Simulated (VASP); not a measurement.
# ZnSnP2: single point with PBE

ZnSnP2:

```
CELL_PARAMETERS angstrom
-2.79292 2.79292 5.60015
2.79292 -2.79292 5.60015
2.79292 2.79292 -5.60015
ATOMIC_POSITIONS crystal
Zn 0.75000 0.25000 0.50000
Zn 0.00000 0.00000 0.00000
Sn 0.25000 0.75000 0.50000
Sn 0.50000 0.50000 0.00000
P 0.37500 0.35279 0.47779
P 0.64721 0.12500 0.02221
P 0.10279 0.62500 0.97779
P 0.87500 0.89721 0.52221
```

```yaml
Program: VASP 6.6.1
Task: single point
Functional: PBE
Potentials_or_basis: VASP PAW PBE potentials, release 64 (Zn, Sn_d, P)
Cutoff: 500 eV
k_mesh: 6 × 6 × 6
Occupations: gaussian, width 0.01 eV
Spin: no spin polarisation
Dipole_correction: no
Further_INCAR_settings: ALGO = Normal; EDIFF = 1e-06; NBANDS = 46
```

```
Pressure               : 4.7 GPa
Largest force          : 0.118 eV/Å
Band gap on the k mesh : 1.02 eV
```

Forces in eV/Å, atoms in the order of the input:
```
Zn   0.000  0.000  0.000
Zn   0.000  0.000  0.000
Sn   0.000  0.000  0.000
Sn   0.000  0.000  0.000
P   -0.118  0.000  0.000
P    0.000  0.118  0.000
P    0.000 -0.118  0.000
P    0.118  0.000  0.000
```

Levels at points of the mesh, in eV from the valence-band top:
```
           k point  band 32  band 33  band 34  band 35  band 36  band 37  band 38  band 39  band 40  band 41
(0.00, 0.00, 0.00)    -2.62    -2.62    -0.01     0.00     0.00     1.02     1.35     1.62     3.37     3.37
(0.50, 0.00, 0.00)    -2.52    -2.34    -1.98    -1.53    -1.03     2.60     2.70     2.79     3.71     3.81
(0.50, 0.50, 0.00)    -1.60    -1.13    -1.13    -0.85    -0.85     1.21     1.21     2.92     2.92     4.26
(0.50, 0.50, 0.50)    -2.70    -1.76    -1.76    -1.45    -1.45     1.33     1.33     1.39     1.39     2.25
```

Run time: 6.7 min on 1 thread of Oxide Virtual Turin-like Processor (shared host), peak memory 0.42 GiB.

Caveat: the cell stands under pressure; spin-orbit coupling is left out, which moves the levels of the heavy elements. A k mesh can miss the band edges.
